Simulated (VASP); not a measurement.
A run of VASP 6.6.1 is set up as follows.

File INCAR:

```
  PREC = Accurate
  ENCUT = 600
  EDIFF = 1E-6
  ISMEAR = -1
  SIGMA = 0.025
  LREAL = F
  LASPH = T
  NELM = 120
  ALGO = Normal
  ISIF = 2
  LWAVE = F
  LCHARG = F
  GGA = PS
  NBANDS = 23
  GGA_COMPAT = F
```

The input KPOINTS:

```
regular mesh
0
Gamma
  8 8 4
```

File POSCAR:

```
HfN
1.0
    3.1339080200      0.0000000000      0.0000000000
   -1.5669540100      2.7140439600      0.0000000000
    0.0000000000      0.0000000000      5.4167677200
Hf N
2 2
Direct
    0.6666666712      0.3333333296      0.7500000000
    0.3333333288      0.6666666704      0.2500000000
    0.0000000000      0.0000000000      0.0000000000
    0.0000000000      0.0000000000      0.5000000000
```

Potentials or basis: VASP PAW PBE potentials, release 64 (Hf_pv, N).

Run with:

```sh
$ cat potpaw_PBE.64/Hf_pv/POTCAR potpaw_PBE.64/N/POTCAR > POTCAR
$ mpirun -np 1 vasp_std > vasp.out
```

(1) Predict the pressure.

(2) Predict the band gap on the k mesh.

Results:

(1) -4.3 GPa.

(2) zero (bands 15 and 16 overlap by 2.31 eV).

Caveat: the cell stands under tension; the PAW data sets were made with another functional, which shifts forces and pressure a little; spin-orbit coupling is left out, which moves the levels of the heavy elements.

Run time: the PBEsol single point behind this (4 atoms in its input) took 35 s on one MPI rank of Intel Xeon 8481C. The host was shared, so the time is rough.
